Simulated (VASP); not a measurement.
A run of VASP 6.6.1 is set up as follows.

File INCAR:

```
  ALGO = Normal
  EDIFF = 1E-8
  ENCUT = 400
  GGA = PE
  GGA_COMPAT = False
  ISIF = 2
  ISMEAR = -1
  LASPH = True
  LCHARG = False
  LEFG = True
  LREAL = False
  LWAVE = False
  NBANDS = 19
  NELM = 120
  PREC = Accurate
  SIGMA = 0.05
```

The input KPOINTS:

```
k-points
0
Gamma
  11 11 11
```

POSCAR

```
Zn
1.0
    0.0000000000      2.9565946775      2.9565946775
    2.9565946775      0.0000000000      2.9565946775
    2.9565946775      2.9565946775      0.0000000000
Zn
2
Direct
    0.0000000000      0.0000000000      0.0000000000
    0.2500000000      0.2500000000      0.2500000000
```

Potentials or basis: VASP PAW PBE potentials, release 64 (Zn).

Launch:

```console
$ cat potpaw_PBE.64/Zn/POTCAR > POTCAR
$ mpirun -np 1 vasp_std > vasp.out
```

**Question.** Estimate the pressure.

**Answer.** -1.4 GPa.

**Question.** Estimate the band gap on the k mesh.

**Answer.** Zero (bands 12 and 13 overlap by 5.55 eV).

The VASP run behind this (2 atoms in its input) took 39 s of wall time on one MPI rank of Intel Xeon 8481C. The host was shared, so the time is rough.
